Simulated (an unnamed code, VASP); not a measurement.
# One calculation of PbS, two programs

```
Pb S
1.0
     3.65366    0.00000    0.00000
     0.00000    3.65366    0.00000
     0.00000    0.00000    3.94595
Pb S
1 1
Direct
  0.00000 0.00000 0.00000
  0.50000 0.50000 0.50000
```

Change from the starting cell: strain +0.000 along x and y, +0.080 along z, atoms carried along.

Alike in both runs: task single point; functional LDA; k mesh 14 × 14 × 14; occupations gaussian, width 0.15 eV; no spin polarisation.

```csv
,VASP,unnamed code
version,VASP 6.6.1,unnamed code
potentials or method,"VASP PAW LDA potentials, release 64 (Pb_d, S)","scalar-relativistic, plane waves, PAW"
plane-wave cutoff (eV),520,420
valence electrons in the cell,20,20
```

|  | VASP | unnamed code | unnamed code less VASP |
| --- | --- | --- | --- |
| gap on the k mesh at the Fermi level (eV) | none | none | - |
| pressure (GPa) | -8.0 | -8.0 | 0.00 |
| traceless stress, the component that is largest in VASP (GPa) | -3.72 | -3.72 | -0.001 |

LDA's correlation is that of Perdew and Zunger in VASP and of Perdew and Wang (1992) in the unnamed code. A gap of «none» marks a metal or a gap that the smearing closes.

Spin-orbit coupling is off throughout.

Cost of the runs:

|  | VASP | unnamed code |
| --- | --- | --- |
| wall time | not given | 10 s |
| run on | 1 core | 1 thread |
| processor | Intel Xeon 6975P-C (Granite Rapids) | not recorded |
| launch command | `mpirun -np 1 vasp_std > vasp.out` | `dft run input.yaml --threads 1 --pin off --max-ram 1228MiB --backend cpu --events-out ev --progress --plain --runs-dir out` |

Each time is that of a single run on a host shared with other jobs, which can slow it. A run may also have computed things that aren't shown. The unnamed code was a development build. These times show the scale of the cost.
